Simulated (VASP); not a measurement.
Set up this calculation in VASP 6.6.1, as the native input.

```yaml
Task: single point
Functional: PBE
Dispersion: D3(BJ)
Potentials_or_basis: VASP PAW PBE potentials, release 64 (As, Ga_d, Cu)
Cutoff: 520 eV
k_mesh: 7 × 7 × 1
Occupations: gaussian, width 0.05 eV
Spin: collinear spin
Starting_moments: "[0.0, 0.0, 0.0, 0.0, 1.0] μB"
Dipole_correction: yes
Further_INCAR_settings: ALGO = Normal; EDIFF = 1e-07; NBANDS = 36
```

The structure of Ga2CuAs2 lies in POSCAR:

```
Ga2CuAs2
1.0
    4.0137031117      0.0000000000      0.0000000000
    0.0000000000      4.0137031117      0.0000000000
    0.0000000000      0.0000000000     21.6700524369
As Ga Cu
2 2 1
Direct
    0.0000000000      0.5000000000      0.1845865400
    0.5000000000      0.0000000000      0.3212717630
    0.5000000000      0.5000000000      0.2500713074
    0.0000000000      0.0000000000      0.3862497546
    0.5000000000      0.5000000000      0.5016163421
```

One way to write it, as run:

INCAR

```
SYSTEM = Ga2CuAs2
ALGO = Normal
DIPOL = 0.5 0.5 0.329
EDIFF = 1E-7
ENCUT = 520
GGA = PE
IDIPOL = 3
ISIF = 2
ISMEAR = 0
ISPIN = 2
IVDW = 12
LASPH = .TRUE.
LCHARG = .TRUE.
LDIPOL = .TRUE.
LELF = .TRUE.
LMAXMIX = 4
LORBIT = 11
LREAL = .FALSE.
LVACPOTAV = .TRUE.
LVHAR = .TRUE.
LWAVE = .FALSE.
MAGMOM = 0 0 0 0 1
NBANDS = 36
NELM = 150
PREC = Accurate
SIGMA = 0.05
```

KPOINTS

```
k-points
0
G
  7 7 1
  0 0 0
```

Potentials or basis: VASP PAW PBE potentials, release 64 (As, Ga_d, Cu).

The run is started by

```sh
$ cat potpaw_PBE.64/As/POTCAR potpaw_PBE.64/Ga_d/POTCAR potpaw_PBE.64/Cu/POTCAR > POTCAR
$ mpirun -np 1 vasp_std > vasp.out
```

Results of the run:

```json
{"Largest force": "0.788 eV/Å", "Net moment": "0.00 μB per cell", "Valence electrons inside the program's atomic spheres": "As 2.66, 2.79; Ga 11.63, 11.48; Cu 9.71", "Dispersion energy per atom": "-0.229 eV"}
```

Wall time 17 min on 1 thread of Intel Xeon 8481C, with other jobs on the host, peak memory 0.69 GiB.
